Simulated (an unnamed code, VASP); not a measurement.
One calculation of PbS, two programs

The input INCAR:

```
PREC = Accurate
ENCUT = 450
EDIFF = 1E-7
ISMEAR = 0
SIGMA = 0.01
LREAL = F
LASPH = T
NELM = 120
ALGO = Normal
ISIF = 2
LWAVE = F
LCHARG = F
GGA = CA
IBRION = 2
NSW = 60
EDIFFG = -0.002
GGA_COMPAT = F
NELMIN = 4
```

File KPOINTS:

```
Automatic mesh
0
Gamma
  10 10 10
```

File POSCAR:

```
PbS
1.0
    0.0000000000      2.8939215871      2.9406920370
    2.8939215871      0.0000000000      2.9406920370
    2.8939215871      2.8939215871      0.0000000000
Pb S
1 1
Direct
    0.0000000000      0.0000000000      0.0000000000
    0.5000000000      0.5000000000      0.5000000000
```

Input for the unnamed code:

```yaml
crystal:
  lattice:
    - [0.0, 2.8939215871, 2.940692037]
    - [2.8939215871, 0.0, 2.940692037]
    - [2.8939215871, 2.8939215871, 0.0]
  atoms:
    - { symbol: Pb, position: [0.0, 0.0, 0.0] }
    - { symbol: S, position: [0.5, 0.5, 0.5] }
basis:
  ecutwfc: 420
kpoints:
  mp_grid: { grid: [10, 10, 10] }
hamiltonian:
  xc: lda
  pseudopotentials: { kind: paw, paw: { folder: soft_1 } }
scf:
  occupations: { method: gaussian, width: 0.01 }
output:
  forces: true
  stress: true
  eigenvalues: true
relax:
  adjacent_minimum: "off"
  f_tol: 0.002
  max_steps: 40
```

Change from the starting cell: strained cell.

Alike in both runs: task relaxation of the atoms; functional LDA; k mesh 10 × 10 × 10; occupations gaussian, width 0.01 eV; no spin polarisation.

|  | VASP | unnamed code |
| --- | --- | --- |
| version | VASP 6.6.1 | unnamed code |
| potentials or method | VASP PAW LDA potentials, release 64 (Pb_d, S), cutoff 450 eV | scalar-relativistic, plane waves, PAW |
| valence electrons in the cell | 20 | 20 |

|  | VASP | unnamed code | unnamed code less VASP |
| --- | --- | --- | --- |
| gap on the k mesh at the Fermi level, each at its own relaxed structure (eV) | 0.02 | 0.01 | -0.017 |

LDA's correlation is that of Perdew and Zunger in VASP and of Perdew and Wang (1992) in the unnamed code. The unnamed code's warnings: stress scf threshold loose.

Neither program's run includes spin-orbit coupling. Noted on VASP's run: the relaxation stopped at its first step, so nothing moved.

Time and hardware:

|  | unnamed code | VASP |
| --- | --- | --- |
| wall time | 1.5 s | not given |
| run on | 3 threads | 1 core |
| processor | Intel Xeon at 2.3 GHz | AMD EPYC 7571 |
| launch command | `dft run input.yaml --threads 3 --pin off --max-ram 6144MiB --backend cpu --events-out ev --progress --plain --runs-dir out` | `mpirun -np 1 vasp_std > vasp.out` |

Each time is that of a single run on a host shared with other jobs, which can slow it. The unnamed code's time covers its whole relaxation. The unnamed code was a development build. These times show the scale of the cost.
